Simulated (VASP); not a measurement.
Input of a VASP 6.6.1 run:

Contents of POSCAR:

```
BN
1.0
    2.5058070255      0.0000000000      0.0000000000
   -1.2529035128      2.1700925411      0.0000000000
    0.0000000000      0.0000000000      4.2708611086
B N
2 2
Direct
    0.6666666667      0.3333333333      0.9997995909
    0.3333333333      0.6666666667      0.4997995909
    0.6666666667      0.3333333333      0.6252004091
    0.3333333333      0.6666666667      0.1252004091
```

File INCAR.step1:

```
SYSTEM = BN
PREC = Accurate
ENCUT = 1460
ISMEAR = 0
SIGMA = 0.05
LREAL = .FALSE.
LASPH = .TRUE.
NELM = 120
NBANDS = 16
GGA = PE
ALGO = Normal
EDIFF = 1E-5
LWAVE = .TRUE.
LCHARG = .FALSE.
GGA_COMPAT = .FALSE.
```

File INCAR.step2:

```
SYSTEM = BN
PREC = Accurate
ENCUT = 1460
EDIFF = 1E-6
ISMEAR = 0
SIGMA = 0.05
LREAL = .FALSE.
LASPH = .TRUE.
NELM = 120
ALGO = Normal
ISIF = 2
LWAVE = .FALSE.
LCHARG = .FALSE.
METAGGA = R2SCAN
LMIXTAU = .TRUE.
NBANDS = 16
ISTART = 1
GGA_COMPAT = .FALSE.
```

Contents of KPOINTS:

```
regular mesh
0
G
  12 12 6
  0 0 0
```

Potentials or basis: VASP PAW PBE potentials, release 64 (B_h, N_h).

Launch:

```console
$ cat potpaw_PBE.64/B_h/POTCAR potpaw_PBE.64/N_h/POTCAR > POTCAR
$ cp INCAR.step1 INCAR
$ mpirun -np 1 vasp_std > vasp.out
$ cp INCAR.step2 INCAR
$ mpirun -np 1 vasp_std > vasp.out
```

(1) Predict the pressure.

(2) What does it give for the band gap on the k mesh?

(3) Predict the largest force.

Results:

(1) 6.1 GPa.

(2) 5.60 eV (least direct gap 8.38 eV).

(3) 0.013 eV/Å.

Caveat: the cell differs from its parent crystal (strain -0.015 along x and y, +0.015 along z); the stress differs along the axes, from -14 to 16 GPa; the PAW data sets were made with another functional, which shifts forces and pressure a little.

The r2SCAN single point behind this (4 atoms in its input) needed 3.5 min (wall time) on one MPI rank of Intel Xeon Platinum 8488C (Sapphire Rapids). The host was shared, so the time is rough.
